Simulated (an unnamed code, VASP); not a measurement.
Two plane-wave programs on Co

```xyz
4
Lattice="2.4691 0.0000 0.0000 -1.2345 2.1383 0.0000 0.0000 0.0000 8.0102" Properties=species:S:1:pos:R:3 pbc="T T T"
Co    0.0000    0.0000    0.0000
Co    0.0000    1.4255    2.0026
Co    0.0000    0.0000    4.0051
Co    1.2345    0.7128    6.0077
```

Alike in both runs: functional PBE; dispersion D3(BJ); k mesh 21 × 21 × 6; occupations gaussian, width 0.1 eV; collinear spin.

The unnamed code relaxed the structure, and its values are those at the end. VASP's run is a single point on that final structure, the one shown.

```csv
,VASP,unnamed code
version,VASP 6.6.1,unnamed code
potentials or method,"VASP PAW PBE potentials, release 64 (Co)","scalar-relativistic, plane waves, PAW"
plane-wave cutoff (eV),520,420
valence electrons in the cell,36,68
```

VASP gave:

| Item | Value |
| --- | --- |
| gap on the k mesh at the Fermi level (eV) | none |
| pressure (GPa) | -0.9 |
| net moment per atom (μB) | 1.61 |
| size of the moment on the site where the two differ most (μB) | 1.63 |

**Question.** What did the unnamed code give for the same quantities?

**Answer.** gap on the k mesh at the Fermi level (eV): none; pressure (GPa): 0.0; net moment per atom (μB): 1.62; size of the moment on the site where the two differ most (μB): 1.70.

Site moments also hang on the region over which each program counts them. A gap of «none» marks a metal or a gap that the smearing closes. VASP's potentials hold 36 valence electrons a cell and the unnamed code's 68, so a difference there can come from the potentials and not from the codes.
